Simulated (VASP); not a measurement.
# InAs (F-43m) in VASP: further runs

InAs is run at these levels: PBE; tasks: vibrations by perturbation theory.

All numbers are computed with VASP 6.6.1; they aren't measurements. Logs are shortened: lines on timing, memory, paths and dates and some standing lists are left out, and cuts for length are marked.

### Step 1. The cell of the first run

It takes space group F-43m (No. 216, cubic). Conventional cell: a = 6.107 Å, b = 6.107 Å, c = 6.107 Å, α = 90.00°, β = 90.00°, γ = 90.00°. In (site symmetry -43m) has 4 As at 2.64 Å within 3.5 Å. As (site symmetry -43m) has 4 In at 2.64 Å within 3.5 Å.

### Step 2. Vibrations by perturbation theory, PBE

INCAR reads:

```
SYSTEM = InAs
PREC     = Accurate       ! precision mode
ENCUT    = 500            ! plane-wave cutoff, eV
EDIFF    = 1E-8           ! SCF threshold, eV
ISMEAR   = -1             ! smearing method
SIGMA    = 0.1            ! smearing width, eV
LREAL    = .FALSE.        ! projectors in reciprocal space
LASPH    = .TRUE.         ! aspherical terms in the spheres
NELM     = 120            ! most SCF steps
ALGO     = Normal         ! electronic algorithm
ISIF     = 2              ! what is computed and relaxed
LWAVE    = .FALSE.        ! write WAVECAR
LCHARG   = .FALSE.        ! write CHGCAR
GGA      = PE             ! functional
IBRION   = 8              ! ionic algorithm
NSW      = 1              ! ionic steps
GGA_COMPAT= .FALSE.
```

KPOINTS reads:

```
regular mesh
0
G
  6 6 6
  0 0 0
```

POSCAR reads:

```
InAs
1.0
    0.0000000000      3.0535620000      3.0535620000
    3.0535620000      0.0000000000      3.0535620000
    3.0535620000      3.0535620000      0.0000000000
In As
1 1
Direct
    0.7500000000      0.7500000000      0.7500000000
    0.0000000000      0.0000000000      0.0000000000
```

Potentials or basis: VASP PAW PBE potentials, release 64 (In_d, As).

Started as:

```console
$ cat potpaw_PBE.64/In_d/POTCAR potpaw_PBE.64/As/POTCAR > POTCAR
$ mpirun -np 1 vasp_std > vasp.out
```

OUTCAR:

```text
SYSTEM = InAs
   PREC = Accurate
   ENCUT = 500
   EDIFF = 1E-8
   ISMEAR = -1
   LREAL = .FALSE.
   LASPH = .TRUE.
   NELM = 120
   ISIF = 2
   GGA = PE
   IBRION = 8
   NSW = 1

 ion  position               nearest neighbor table
   1  0.750  0.750  0.750-   2 2.64   2 2.64   2 2.64   2 2.64
   2  0.000  0.000  0.000-   1 2.64   1 2.64   1 2.64   1 2.64

  LATTYP: Found a face centered cubic cell.
 ALAT       =     6.1071240000

  Lattice vectors:

 A1 = (   0.0000000000,   3.0535620000,   3.0535620000)
 A2 = (   3.0535620000,   0.0000000000,   3.0535620000)
 A3 = (   3.0535620000,   3.0535620000,   0.0000000000)

Analysis of symmetry for initial positions (statically):
=====================================================================
 Subroutine PRICEL returns:
 Original cell was already a primitive cell.

 Routine SETGRP: Setting up the symmetry group for a
 face centered cubic supercell.

 Subroutine GETGRP returns: Found 24 space group operations
 (whereof 24 operations were pure point group operations)
 out of a pool of 48 trial point group operations.

The static configuration has the point symmetry T_d .

Analysis of symmetry for dynamics (positions and initial velocities):
=====================================================================
 Subroutine PRICEL returns:
 Original cell was already a primitive cell.

 Routine SETGRP: Setting up the symmetry group for a
 face centered cubic supercell.

 Subroutine GETGRP returns: Found 24 space group operations
 (whereof 24 operations were pure point group operations)
 out of a pool of 48 trial point group operations.

The dynamic configuration has the point symmetry T_d .

 Subroutine INISYM returns: Found 24 space group operations
 (whereof 24 operations are pure point group operations),
 and found     1 'primitive' translations

----------------------------------------------------------------------------------------

                                     Primitive cell

  volume of cell :      56.9443

  direct lattice vectors                    reciprocal lattice vectors
     0.000000000  3.053562000  3.053562000    -0.163743196  0.163743196  0.163743196
     3.053562000  0.000000000  3.053562000     0.163743196 -0.163743196  0.163743196
     3.053562000  3.053562000  0.000000000     0.163743196  0.163743196 -0.163743196

  length of vectors
     4.318388794  4.318388794  4.318388794     0.283611534  0.283611534  0.283611534

  position of ions in fractional coordinates (direct lattice)
     0.750000000  0.750000000  0.750000000
     0.000000000  0.000000000  0.000000000

  ion indices of the primitive-cell ions
   primitive index   ion index
                 1           1
                 2           2

----------------------------------------------------------------------------------------

 KPOINTS: regular mesh

Automatic generation of k-mesh.
 Grid dimensions read from file:
 generate k-points for:    6    6    6

 Generating k-lattice:

  Cartesian coordinates                     Fractional coordinates (reciprocal lattice)
    -0.027290533  0.027290533  0.027290533     0.166666667  0.000000000  0.000000000
     0.027290533 -0.027290533  0.027290533     0.000000000  0.166666667  0.000000000
     0.027290533  0.027290533 -0.027290533     0.000000000  0.000000000  0.166666667

  Length of vectors
     0.047268589  0.047268589  0.047268589

  Shift w.r.t. Gamma in fractional coordinates (k-lattice)
     0.000000000  0.000000000  0.000000000

[... 71 lines left out ...]
   LRPA    =     F    only Hartree local field effects (RPA)
 non-spin polarized calculation
  energy-cutoff  :      500.00
  volume of cell :       56.94
 maximum number of plane-waves:      1464
   NGX = 15   NGY = 15   NGZ = 15

--------------------------------------- Ionic step        1  -------------------------------------------

 number of electron      17.9999995 magnetization

 Free energy of the ion-electron system (eV)
  ---------------------------------------------------
  ext. energy  EPLUGINS =         0.00000000
  ---------------------------------------------------
  free energy    TOTEN  =        -7.68831401 eV

  energy without entropy =       -7.68524227  energy(sigma->0) =       -7.68677814

 E-fermi :   4.3381     XC(G=0):  -8.9600

 val. band max:        4.2190923450   @ k =   0.0000   0.0000   0.0000
 cond. band min:       5.1089141082   @ k =   0.5000   0.0000   0.0000
 fundamental gap:      0.8898217633
 Fermi energy:         4.3380656060

 k-point     1 :       0.0000    0.0000    0.0000
  band No.  band energies     occupation
      1     -10.1220      2.00000
      2     -10.1220      2.00000
      3     -10.1220      2.00000
      4     -10.0084      2.00000
      5     -10.0084      2.00000
      6      -7.4542      2.00000
      7       3.8697      1.98168
      8       4.2191      1.53339
      9       4.2191      1.53339
     10       4.2191      1.53339
     11       8.1079      0.00000
     12       8.1079      0.00000
     13       8.1079      0.00000
[... 228 lines left out ...]
      2     -10.0698      2.00000
      3     -10.0540      2.00000
      4     -10.0278      2.00000
      5      -9.9961      2.00000
      6      -5.5302      2.00000
      7      -1.3985      2.00000
      8       1.5269      2.00000
      9       1.5877      2.00000
     10       7.3063      0.00000
     11       7.5881      0.00000
     12      10.5532      0.00000
     13      11.1158      0.00000

------------------------ aborting loop because EDIFF is reached ----------------------------------------

  FORCE on cell =-STRESS in cart. coord.  units (eV):
  Direction    XX          YY          ZZ          XY          YZ          ZX
  --------------------------------------------------------------------------------------
  -------------------------------------------------------------------------------------
  Total        0.7818427      0.7818427      0.7818427     -0.0000000      0.0000000     -0.0000000
  in kB       21.9978240     21.9978240     21.9978240     -0.0000000      0.0000000     -0.0000000
  external PRESSURE =      21.9978240 kB  Pullay stress =       0.0000000 kB

 VOLUME and BASIS-vectors are now :
 -----------------------------------------------------------------------------
  energy-cutoff  :      500.00
  volume of cell :       56.94
      direct lattice vectors                 reciprocal lattice vectors
     0.000000000  3.053562000  3.053562000    -0.163743196  0.163743196  0.163743196
     3.053562000  0.000000000  3.053562000     0.163743196 -0.163743196  0.163743196
     3.053562000  3.053562000  0.000000000     0.163743196  0.163743196 -0.163743196

 POSITION                                       TOTAL-FORCE (eV/Angst)
 -----------------------------------------------------------------------------------
      4.58034      4.58034      4.58034        -0.000000     -0.000000     -0.000000
      0.00000      0.00000      0.00000         0.000000      0.000000      0.000000
 -----------------------------------------------------------------------------------
    total drift:                               -0.000000     -0.000000      0.000000

  FREE ENERGIE OF THE ION-ELECTRON SYSTEM (eV)
  ---------------------------------------------------
  free  energy   TOTEN  =        -7.6883140140 eV

  energy  without entropy=       -7.6852422749  energy(sigma->0) =       -7.68677814

[... ionic steps 2 to 3 ...]

--------------------------------------- Ionic step        4  -------------------------------------------

------------------------ aborting loop because EDIFF is reached ----------------------------------------

[... ionic steps 5 to 6 ...]

--------------------------------------- Ionic step        7  -------------------------------------------

 Free energy of the ion-electron system (eV)
  ---------------------------------------------------
  ---------------------------------------------------
  free energy    TOTEN  =        -0.04546377 eV

  energy without entropy =       -0.04546377

------------------------ aborting loop because EDIFF is reached ----------------------------------------

 INTERNAL STRAIN TENSOR  FOR ION    2  DIRECTION 1   (eV/Angst):
 -----------------------------------------------------------------------------
     0.00814  0.00000  0.00000
     0.00000 -0.00232 -7.64862
     0.00000 -7.64862 -0.00232

 INTERNAL STRAIN TENSOR FOR ION    2 for displacements in x,y,z  (eV/Angst):
          X           Y           Z          XY          YZ          ZX
  --------------------------------------------------------------------------------
  x    -0.00000     0.00000     0.00000     0.00000    -7.64862     0.00000
  y     0.00000    -0.00000     0.00000     0.00000     0.00000    -7.64862
  z     0.00000     0.00000    -0.00000    -7.64862     0.00000     0.00000

 SECOND DERIVATIVES (NOT SYMMETRIZED)
 ------------------------------------
               1X          1Y          1Z          2X          2Y          2Z
  1X    -7.255578    0.000000    0.000000    7.255578    0.000000    0.000000
  1Y     0.000000   -7.255578    0.000000    0.000000    7.255578    0.000000
  1Z     0.000000    0.000000   -7.255578    0.000000    0.000000    7.255578
  2X     7.269233    0.000000    0.000000   -7.269233    0.000000    0.000000
  2Y     0.000000    7.269233    0.000000    0.000000   -7.269233    0.000000
  2Z     0.000000    0.000000    7.269233    0.000000    0.000000   -7.269233

 Eigenvectors and eigenvalues of the dynamical matrix
 ----------------------------------------------------

   1 f  =    6.257520 THz    39.317156 2PiTHz  208.728393 cm-1    25.879011 meV
             X         Y         Z           dx          dy          dz
      4.580343  4.580343  4.580343    -0.003489   -0.000262    0.628014
      0.000000  0.000000  0.000000     0.004323    0.000325   -0.778182
[... 21 lines left out ...]
   6 f/i=    0.002875 THz     0.018064 2PiTHz    0.095900 cm-1     0.011890 meV
             X         Y         Z           dx          dy          dz
      4.580343  4.580343  4.580343     0.770718   -0.104929   -0.023863
      0.000000  0.000000  0.000000     0.621990   -0.084681   -0.019258

--------------------------------------------------------------------------------------------------------

 ELASTIC MODULI CONTR FROM IONIC RELAXATION (kBar)
 Direction    XX          YY          ZZ          XY          YZ          ZX
 --------------------------------------------------------------------------------
 XX          -0.0000      0.0000      0.0000      0.0000     -0.0000     -0.0000
 YY           0.0000     -0.0000     -0.0000      0.0000      0.0000     -0.0000
 ZZ           0.0000     -0.0000     -0.0000     -0.0000      0.0000     -0.0000
 XY           0.0000      0.0000     -0.0000   -223.2258      0.0000     -0.0000
 YZ          -0.0000      0.0000      0.0000      0.0000   -223.2258      0.0000
 ZX          -0.0000     -0.0000     -0.0000     -0.0000      0.0000   -223.2258
 --------------------------------------------------------------------------------
```

Run time: 1.7 min. Hardware: 1 thread of Intel Xeon (Emerald Rapids), shared host; peak memory 0.26 GiB.

What came out:

* Highest phonon frequency at Γ, LO-TO splitting left out: 209 cm⁻¹

Phonon frequencies in cm⁻¹ (negative: imaginary):
| q point | frequencies |
| --- | --- |
| (0.000, 0.000, 0.000) | 0 0 0 209 209 209 |

Caveat: the cell stands under pressure or tension, which shifts response properties; spin-orbit coupling is left out, which moves the levels of the heavy elements.

### Step 3. Vibrations by perturbation theory, PBE

INCAR reads:

```
ALGO = Normal
EDIFF = 1E-8
ENCUT = 500
GGA = PE
GGA_COMPAT = F
IBRION = 8
ISIF = 2
ISMEAR = -1
LASPH = T
LCHARG = F
LREAL = F
LWAVE = F
NBANDS = 16
NELM = 120
NSW = 1
PREC = Accurate
SIGMA = 0.1
```

KPOINTS reads:

```
k-points
0
Gamma
  6 6 6
```

POSCAR is that of step 2.

Potentials or basis: VASP PAW PBE potentials, release 64 (In_d, As).

Started as:

```console
$ cat potpaw_PBE.64/In_d/POTCAR potpaw_PBE.64/As/POTCAR > POTCAR
$ mpirun -np 1 vasp_std > vasp.out
```

OUTCAR:

```text
EDIFF = 1E-8
   ENCUT = 500
   GGA = PE
   IBRION = 8
   ISIF = 2
   ISMEAR = -1
   LASPH = T
   LREAL = F
   NELM = 120
   NSW = 1
   PREC = Accurate

 ion  position               nearest neighbor table
   1  0.750  0.750  0.750-   2 2.64   2 2.64   2 2.64   2 2.64
   2  0.000  0.000  0.000-   1 2.64   1 2.64   1 2.64   1 2.64

  LATTYP: Found a face centered cubic cell.
 ALAT       =     6.1071240000

  Lattice vectors:

 A1 = (   0.0000000000,   3.0535620000,   3.0535620000)
 A2 = (   3.0535620000,   0.0000000000,   3.0535620000)
 A3 = (   3.0535620000,   3.0535620000,   0.0000000000)

Analysis of symmetry for initial positions (statically):
=====================================================================
 Subroutine PRICEL returns:
 Original cell was already a primitive cell.

 Routine SETGRP: Setting up the symmetry group for a
 face centered cubic supercell.

[... 519 lines left out ...]

 INTERNAL STRAIN TENSOR  FOR ION    2  DIRECTION 1   (eV/Angst):
 -----------------------------------------------------------------------------
     0.00831  0.00000  0.00000
     0.00000 -0.00206 -7.64839
     0.00000 -7.64839 -0.00206

 INTERNAL STRAIN TENSOR FOR ION    2 for displacements in x,y,z  (eV/Angst):
          X           Y           Z          XY          YZ          ZX
  --------------------------------------------------------------------------------
  x     0.00000     0.00000     0.00000     0.00000    -7.64839     0.00000
  y    -0.00000     0.00000    -0.00000     0.00000     0.00000    -7.64839
  z     0.00000     0.00000     0.00000    -7.64839     0.00000     0.00000

 SECOND DERIVATIVES (NOT SYMMETRIZED)
 ------------------------------------
               1X          1Y          1Z          2X          2Y          2Z
  1X    -7.256506    0.000000    0.000000    7.256506    0.000000    0.000000
  1Y     0.000000   -7.256506    0.000000    0.000000    7.256506    0.000000
  1Z     0.000000    0.000000   -7.256506    0.000000    0.000000    7.256506
  2X     7.270477    0.000000    0.000000   -7.270477    0.000000    0.000000
  2Y     0.000000    7.270477    0.000000    0.000000   -7.270477    0.000000
  2Z     0.000000    0.000000    7.270477    0.000000    0.000000   -7.270477

 Eigenvectors and eigenvalues of the dynamical matrix
 ----------------------------------------------------

   1 f  =    6.258002 THz    39.320186 2PiTHz  208.744476 cm-1    25.881005 meV
             X         Y         Z           dx          dy          dz
      4.580343  4.580343  4.580343     0.000000   -0.258383    0.572400
      0.000000  0.000000  0.000000    -0.000000    0.320173   -0.709286
[... 21 lines left out ...]
   6 f/i=    0.002941 THz     0.018481 2PiTHz    0.098113 cm-1     0.012164 meV
             X         Y         Z           dx          dy          dz
      4.580343  4.580343  4.580343     0.000000    0.285520    0.723930
      0.000000  0.000000  0.000000     0.000000    0.230417    0.584218

--------------------------------------------------------------------------------------------------------

 ELASTIC MODULI CONTR FROM IONIC RELAXATION (kBar)
 Direction    XX          YY          ZZ          XY          YZ          ZX
 --------------------------------------------------------------------------------
 XX          -0.0000      0.0000      0.0000     -0.0000      0.0000     -0.0000
 YY           0.0000     -0.0000     -0.0000     -0.0000     -0.0000      0.0000
 ZZ           0.0000     -0.0000     -0.0000      0.0000     -0.0000     -0.0000
 XY          -0.0000     -0.0000      0.0000   -223.1812     -0.0000     -0.0000
 YZ           0.0000     -0.0000     -0.0000     -0.0000   -223.1812      0.0000
 ZX          -0.0000      0.0000     -0.0000     -0.0000      0.0000   -223.1812
 --------------------------------------------------------------------------------
```

Run time: 2.1 min. Hardware: 1 thread of Intel Xeon 8481C, shared host; peak memory 0.27 GiB.

What came out:

| Item | Value |
| --- | --- |
| Highest phonon frequency at Γ, LO-TO splitting left out | 209 cm⁻¹ |

Phonon frequencies in cm⁻¹ (negative: imaginary):
| q point | frequencies |
| --- | --- |
| (0.000, 0.000, 0.000) | 0 0 0 209 209 209 |

Caveat: the cell stands under pressure or tension, which shifts response properties; spin-orbit coupling is left out, which moves the levels of the heavy elements.
